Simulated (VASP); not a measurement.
# Al4Ru3 (Cmmm) in VASP: single point with PBE

Aim: the single point of Al4Ru3 with PBE.

Program: VASP 6.6.1. These are calculated values, not measurements. Logs are shortened: lines on timing, memory, paths and dates and some standing lists are left out, and cuts for length are marked.

### 1 The cell of the first run

It takes space group Cmmm (No. 65, orthorhombic). Conventional cell: a = 7.974 Å, b = 9.449 Å, c = 2.935 Å, α = 90.00°, β = 90.00°, γ = 90.00°. Within 3.3 Å of Al (site symmetry m2m) lie 5 Ru at 2.51 to 2.75 Å and 6 Al at 2.94 to 3.07 Å. Al (site symmetry 2mm) has 4 Ru at 2.37 to 2.61 Å and 6 Al at 2.94 to 3.07 Å within 3.1 Å. Ru (site symmetry 2/m) has 6 Al at 2.37 to 2.51 Å and 2 Ru at 2.94 Å within 3.1 Å. Within 3.5 Å of Ru (site symmetry mmm) lie 6 Al at 2.61 to 2.75 Å and 10 Ru at 2.94 to 3.42 Å.

The cell was generated, and may not be a known phase.

### 2 Single point, PBE

INCAR reads:

```
PREC = Accurate
ENCUT = 500
EDIFF = 1E-6
ISMEAR = 0
SIGMA = 0.2
LREAL = False
LASPH = True
NELM = 120
ALGO = Normal
ISIF = 2
LWAVE = False
LCHARG = True
GGA = PE
LELF = True
LVHAR = True
NBANDS = 36
GGA_COMPAT = False
```

KPOINTS reads:

```
Automatic mesh
0
Gamma
  3 3 5
```

POSCAR reads:

```
Al4Ru3
1.0
    3.9870126054     -4.7244933936      0.0000000000
    3.9870126054      4.7244933936      0.0000000000
    0.0000000000      0.0000000000      2.9354668343
Al Ru
4 3
Direct
    0.7092416624      0.2907583376      0.5000000000
    0.7293968783      0.7293968783      0.0000000000
    0.2907583376      0.7092416624      0.5000000000
    0.2706031217      0.2706031217      0.0000000000
    0.0000000000      0.5000000000      0.0000000000
    0.0000000000      0.0000000000      0.5000000000
    0.5000000000      0.0000000000      0.0000000000
```

Potentials or basis: VASP PAW PBE potentials, release 64 (Al, Ru_pv).

The run is started by

```sh
cat potpaw_PBE.64/Al/POTCAR potpaw_PBE.64/Ru_pv/POTCAR > POTCAR
mpirun -np 1 vasp_std > vasp.out
```

OUTCAR:

```text
PREC = Accurate
   ENCUT = 500
   EDIFF = 1E-6
   ISMEAR = 0
   LREAL = False
   LASPH = True
   NELM = 120
   ISIF = 2
   GGA = PE

 ion  position               nearest neighbor table
   1  0.709  0.291  0.500-   5 2.51   7 2.51   5 2.51   7 2.51   6 2.75   2 3.07   4 3.07   4 3.07
                             2 3.07
   2  0.729  0.729  0.000-   5 2.37   7 2.37   6 2.61   6 2.61   1 3.07   1 3.07   3 3.07   3 3.07

   3  0.291  0.709  0.500-   5 2.51   7 2.51   5 2.51   7 2.51   6 2.75   2 3.07   4 3.07   4 3.07
                             2 3.07
   4  0.271  0.271  0.000-   5 2.37   7 2.37   6 2.61   6 2.61   1 3.07   1 3.07   3 3.07   3 3.07

   5  0.000  0.500  0.000-   2 2.37   4 2.37   3 2.51   1 2.51   1 2.51   3 2.51
   6  0.000  0.000  0.500-   2 2.61   4 2.61   2 2.61   4 2.61   3 2.75   1 2.75
   7  0.500  0.000  0.000-   2 2.37   4 2.37   3 2.51   1 2.51   1 2.51   3 2.51

  LATTYP: Found a base centered orthorhombic cell.
 ALAT       =     7.9740252108
 B/A-ratio  =     1.1849707691
 C/A-ratio  =     0.3681286122

  Lattice vectors:

 A1 = (   3.9870126054,  -4.7244933936,   0.0000000000)
 A2 = (   3.9870126054,   4.7244933936,   0.0000000000)
 A3 = (   0.0000000000,   0.0000000000,   2.9354668343)

Analysis of symmetry for initial positions (statically):
=====================================================================
 Subroutine PRICEL returns:
 Original cell was already a primitive cell.

 Routine SETGRP: Setting up the symmetry group for a
 base centered orthorhombic supercell.

 Subroutine GETGRP returns: Found  8 space group operations
 (whereof  8 operations were pure point group operations)
 out of a pool of  8 trial point group operations.

The static configuration has the point symmetry D_2h.

Analysis of symmetry for dynamics (positions and initial velocities):
=====================================================================
 Subroutine PRICEL returns:
 Original cell was already a primitive cell.

 Routine SETGRP: Setting up the symmetry group for a
 base centered orthorhombic supercell.

 Subroutine GETGRP returns: Found  8 space group operations
 (whereof  8 operations were pure point group operations)
 out of a pool of  8 trial point group operations.

The dynamic configuration has the point symmetry D_2h.

 Subroutine INISYM returns: Found  8 space group operations
 (whereof  8 operations are pure point group operations),
 and found     1 'primitive' translations

----------------------------------------------------------------------------------------

                                     Primitive cell

  volume of cell :     110.5885

  direct lattice vectors                    reciprocal lattice vectors
     3.987012605 -4.724493394  0.000000000     0.125407178 -0.105831453  0.000000000
     3.987012605  4.724493394  0.000000000     0.125407178  0.105831453  0.000000000
     0.000000000  0.000000000  2.935466834     0.000000000  0.000000000  0.340661318

  length of vectors
     6.181998653  6.181998653  2.935466834     0.164095267  0.164095267  0.340661318

  position of ions in fractional coordinates (direct lattice)
     0.709241662  0.290758338  0.500000000
     0.729396878  0.729396878  0.000000000
     0.290758338  0.709241662  0.500000000
     0.270603122  0.270603122  0.000000000
     0.000000000  0.500000000  0.000000000
     0.000000000  0.000000000  0.500000000
     0.500000000  0.000000000  0.000000000

  ion indices of the primitive-cell ions
   primitive index   ion index
                 1           1
                 2           2
                 3           3
                 4           4
                 5           5
                 6           6
                 7           7

----------------------------------------------------------------------------------------

 KPOINTS: Automatic mesh

Automatic generation of k-mesh.
 Grid dimensions read from file:
 generate k-points for:    3    3    5

 Generating k-lattice:

  Cartesian coordinates                     Fractional coordinates (reciprocal lattice)
     0.041802393 -0.035277151  0.000000000     0.333333333  0.000000000  0.000000000
     0.041802393  0.035277151  0.000000000     0.000000000  0.333333333  0.000000000
     0.000000000  0.000000000  0.068132264     0.000000000  0.000000000  0.200000000

  Length of vectors
     0.054698422  0.054698422  0.068132264

  Shift w.r.t. Gamma in fractional coordinates (k-lattice)
     0.000000000  0.000000000  0.000000000

 Subroutine IBZKPT returns following result:
 ===========================================

 Found     12 irreducible k-points:

 Following reciprocal coordinates:
            Coordinates               Weight
  0.000000  0.000000  0.000000      1.000000
  0.333333 -0.000000  0.000000      4.000000
  0.333333  0.333333  0.000000      2.000000
 -0.333333  0.333333  0.000000      2.000000
  0.000000  0.000000  0.200000      2.000000
  0.333333 -0.000000  0.200000      8.000000
  0.333333  0.333333  0.200000      4.000000
 -0.333333  0.333333  0.200000      4.000000
  0.000000  0.000000  0.400000      2.000000
  0.333333 -0.000000  0.400000      8.000000
  0.333333  0.333333  0.400000      4.000000
 -0.333333  0.333333  0.400000      4.000000
   k-points           NKPTS =     12   k-points in BZ     NKDIM =     12   number of bands    NBANDS=     36
   number of dos      NEDOS =    301   number of ions     NIONS =      7
   total plane-waves  NPLWV =  55296
   dimension x,y,z NGX =    48 NGY =   48 NGZ =   24
   dimension x,y,z NGXF=    96 NGYF=   96 NGZF=   48
   ions per type =               4   3
   NGX,Y,Z   is equivalent  to a cutoff of  12.91, 12.91, 13.59 a.u.
   NGXF,Y,Z  is equivalent  to a cutoff of  25.82, 25.82, 27.18 a.u.
 SYSTEM =  unknown system
   PREC   = accura    normal or accurate (medium, high low for compatibility)
   ISTART =      0    job   : 0-new  1-cont  2-samecut
   ICHARG =      2    charge: 1-file 2-atom 10-const
   ISPIN  =      1    spin polarized calculation?
   LNONCOLLINEAR =      F non collinear calculations
   LSORBIT =      F    spin-orbit coupling
   LASPH  =      T    aspherical Exc in radial PAW
   ENCUT  =  500.0 eV  36.75 Ry    6.06 a.u.  11.27 11.27  5.35*2*pi/ulx,y,z
   NELM   =    120;   NELMIN=  2; NELMDL= -5     # of ELM steps
   EDIFF  = 0.1E-05   stopping-criterion for ELM
   LREAL  =      F    real-space projection
   EDIFFG = 0.1E-04   stopping-criterion for IOM
   NSW    =      0    number of steps for IOM
   IBRION =     -1    ionic relax: 0-MD 1-quasi-New 2-CG
   NFREE  =      0    steps in history (QN), initial steepest desc. (CG)
   ISIF   =      2    stress and relaxation
   ISYM   =      2    0-nonsym 1-usesym 2-fastsym
   POTIM  = 0.5000    time-step for ionic-motion
   TEBEG  =    0.0;   TEEND  =   0.0 temperature during run
   PSTRESS=    0.0 pullay stress
   NELECT =      54.0000    total number of electrons
   NUPDOWN=      -1.0000    fix difference up-down
   EMIN   =  10.00;   EMAX   =-10.00  energy-range for DOS
   EFERMI =   0.00;   METHOD = LEGACY
   ISMEAR =     0;   SIGMA  =   0.20  broadening in eV -4-tet -1-fermi 0-gaus
   EFERMI_NEDOS =   21; number of points for ismear=-14 and -15
   IALGO  =     38    algorithm
   IMIX   =      4    mixing-type and parameters
     AMIX     =   0.40;   BMIX     =  1.00
     AMIX_MAG =   1.60;   BMIX_MAG =  1.00
  volume/ion in A,a.u.               =      15.80       106.61
  Fermi-wavevector in a.u.,A,eV,Ry     =   1.289148  2.436136 22.611553  1.661902
  Thomas-Fermi vector in A             =   2.421058
   LORBIT       =      0    0 simple, 1 ext, 2 COOP (PROOUT), +10 PAW based schemes
   GGA     = PE    functional components
   LHFCALC =     F    Hartree Fock is set to
   AEXX    =    0.0000 exact exchange contribution
   IVDW    =     0    specifies the selected vdW correction
   LEPSILON=     F    determine dielectric tensor
   LRPA    =     F    only Hartree local field effects (RPA)
 non-spin polarized calculation
 Gauss-broadening in eV      SIGMA  =   0.20
  energy-cutoff  :      500.00
  volume of cell :      110.59
 maximum number of plane-waves:      2837
 NGX is ok and might be reduce to    48

 number of electron      54.0000013 magnetization

 Free energy of the ion-electron system (eV)
  ---------------------------------------------------
  ext. energy  EPLUGINS =         0.00000000
  ---------------------------------------------------
  free energy    TOTEN  =       -43.20354080 eV

  energy without entropy =      -43.02617097  energy(sigma->0) =      -43.11485589

 E-fermi :   8.8078     XC(G=0): -11.4390

 val. band max:        8.7965338913   @ k =   0.0000   0.0000   0.4000
 cond. band min:       8.8262062703   @ k =   0.0000   0.0000   0.0000
 fundamental gap:      0.0296723790
 Fermi energy:         8.8077720350

 k-point     1 :       0.0000    0.0000    0.0000
  band No.  band energies     occupation
      1     -33.4880      2.00000
      2     -33.3850      2.00000
      3     -33.3497      2.00000
      4     -33.3233      2.00000
      5     -33.2850      2.00000
      6     -33.2751      2.00000
[... 28 lines left out ...]
     35      14.4596      0.00000
     36      15.4817      0.00000

 k-point     2 :       0.3333   -0.0000    0.0000
  band No.  band energies     occupation
      1     -33.4846      2.00000
      2     -33.3769      2.00000
      3     -33.3544      2.00000
      4     -33.3279      2.00000
      5     -33.2841      2.00000
      6     -33.2785      2.00000
[... 28 lines left out ...]
     35      14.8993      0.00000
     36      15.6571      0.00000

 k-point     3 :       0.3333    0.3333    0.0000
  band No.  band energies     occupation
      1     -33.4808      2.00000
      2     -33.3701      2.00000
      3     -33.3543      2.00000
      4     -33.3364      2.00000
      5     -33.2850      2.00000
      6     -33.2801      2.00000
[... 28 lines left out ...]
     35      14.8670      0.00000
     36      16.6815      0.00000

 k-point     4 :      -0.3333    0.3333    0.0000
  band No.  band energies     occupation
      1     -33.4809      2.00000
      2     -33.3679      2.00000
      3     -33.3573      2.00000
      4     -33.3353      2.00000
      5     -33.2875      2.00000
      6     -33.2776      2.00000
[... 28 lines left out ...]
     35      13.8785      0.00000
     36      14.4056      0.00000

 k-point     5 :       0.0000    0.0000    0.2000
  band No.  band energies     occupation
      1     -33.4773      2.00000
      2     -33.3708      2.00000
      3     -33.3439      2.00000
      4     -33.3197      2.00000
      5     -33.2765      2.00000
      6     -33.2679      2.00000
[... 28 lines left out ...]
     35      14.9638      0.00000
     36      15.0264      0.00000

 k-point     6 :       0.3333   -0.0000    0.2000
  band No.  band energies     occupation
      1     -33.4751      2.00000
      2     -33.3646      2.00000
      3     -33.3479      2.00000
      4     -33.3237      2.00000
      5     -33.2758      2.00000
      6     -33.2709      2.00000
[... 28 lines left out ...]
     35      13.8661      0.00000
     36      14.8997      0.00000

 k-point     7 :       0.3333    0.3333    0.2000
  band No.  band energies     occupation
      1     -33.4727      2.00000
      2     -33.3602      2.00000
      3     -33.3469      2.00000
      4     -33.3309      2.00000
      5     -33.2775      2.00000
      6     -33.2715      2.00000
[... 28 lines left out ...]
     35      13.3502      0.00000
     36      14.1494      0.00000

 k-point     8 :      -0.3333    0.3333    0.2000
  band No.  band energies     occupation
      1     -33.4728      2.00000
      2     -33.3571      2.00000
      3     -33.3512      2.00000
      4     -33.3297      2.00000
      5     -33.2795      2.00000
      6     -33.2694      2.00000
[... 28 lines left out ...]
     35      13.5571      0.00000
     36      14.3851      0.00000

 k-point     9 :       0.0000    0.0000    0.4000
  band No.  band energies     occupation
      1     -33.4596      2.00000
      2     -33.3720      2.00000
      3     -33.3430      2.00000
      4     -33.3349      2.00000
      5     -33.3188      2.00000
      6     -33.2750      2.00000
[... 28 lines left out ...]
     35      12.9100      0.00000
     36      13.3870      0.00000

 k-point    10 :       0.3333   -0.0000    0.4000
  band No.  band energies     occupation
      1     -33.4599      2.00000
      2     -33.3770      2.00000
      3     -33.3403      2.00000
      4     -33.3324      2.00000
      5     -33.3216      2.00000
      6     -33.2743      2.00000
[... 28 lines left out ...]
     35      12.7709      0.00000
     36      13.6422      0.00000

 k-point    11 :       0.3333    0.3333    0.4000
  band No.  band energies     occupation
      1     -33.4603      2.00000
      2     -33.3816      2.00000
      3     -33.3349      2.00000
      4     -33.3331      2.00000
      5     -33.3244      2.00000
      6     -33.2731      2.00000
[... 28 lines left out ...]
     35      12.5190      0.00000
     36      12.7708      0.00000

 k-point    12 :      -0.3333    0.3333    0.4000
  band No.  band energies     occupation
      1     -33.4603      2.00000
      2     -33.3813      2.00000
      3     -33.3378      2.00000
      4     -33.3297      2.00000
      5     -33.3251      2.00000
      6     -33.2735      2.00000
[... 28 lines left out ...]
     35      12.9726      0.00000
     36      13.5437      0.00000

------------------------ aborting loop because EDIFF is reached ----------------------------------------

  FORCE on cell =-STRESS in cart. coord.  units (eV):
  Direction    XX          YY          ZZ          XY          YZ          ZX
  --------------------------------------------------------------------------------------
  -------------------------------------------------------------------------------------
  Total       -0.0744624      0.1093149     -0.3440425      0.0000000      0.0000000      0.0000000
  in kB       -1.0787911      1.5837260     -4.9843978      0.0000000      0.0000000      0.0000000
  external PRESSURE =      -1.4931543 kB  Pullay stress =       0.0000000 kB

 VOLUME and BASIS-vectors are now :
 -----------------------------------------------------------------------------
  energy-cutoff  :      500.00
  volume of cell :      110.59
      direct lattice vectors                 reciprocal lattice vectors
     3.987012605 -4.724493394  0.000000000     0.125407178 -0.105831453  0.000000000
     3.987012605  4.724493394  0.000000000     0.125407178  0.105831453  0.000000000
     0.000000000  0.000000000  2.935466834     0.000000000  0.000000000  0.340661318

 POSITION                                       TOTAL-FORCE (eV/Angst)
 -----------------------------------------------------------------------------------
      3.98701     -1.97712      1.46773        -0.000000     -0.019866     -0.000000
      5.81623      0.00000      0.00000         0.030598     -0.000000     -0.000000
      3.98701      1.97712      1.46773        -0.000000      0.019866      0.000000
      2.15780      0.00000      0.00000        -0.030598     -0.000000      0.000000
      1.99351      2.36225      0.00000        -0.000000     -0.000000     -0.000000
      0.00000      0.00000      1.46773        -0.000000     -0.000000     -0.000000
      1.99351     -2.36225      0.00000         0.000000     -0.000000     -0.000000
 -----------------------------------------------------------------------------------
    total drift:                                0.000000     -0.000000      0.000000

  FREE ENERGIE OF THE ION-ELECTRON SYSTEM (eV)
  ---------------------------------------------------
  free  energy   TOTEN  =       -43.2035408035 eV

  energy  without entropy=      -43.0261709745  energy(sigma->0) =      -43.11485589
```

It took 54 s on 1 thread of Intel Xeon 8481C, shared host; peak memory 0.23 GiB.

What came out:

```
Free energy            : -43.2035 eV
Pressure               : -0.1 GPa
Largest force          : 0.031 eV/Å
Band gap on the k mesh : zero (bands 27 and 28 overlap by 0.25 eV)
```

Forces on the atoms (eV/Å):
```
Al   0.000 -0.020  0.000
Al   0.031  0.000  0.000
Al   0.000  0.020  0.000
Al  -0.031  0.000  0.000
Ru   0.000  0.000  0.000
Ru   0.000  0.000  0.000
Ru   0.000  0.000  0.000
```

Levels at points of the mesh, in eV from the Fermi level:
```csv
k point,band 23,band 24,band 25,band 26,band 27,band 28,band 29,band 30,band 31,band 32
"(0.00, 0.00, 0.00)",-1.12,-1.01,-0.77,-0.65,-0.24,0.02,0.16,0.35,0.62,2.29
```

Caveat: the k points lie up to 0.43 Å⁻¹ apart.

The gap in the log of VASP goes by the Fermi energy; the results here count the filled bands.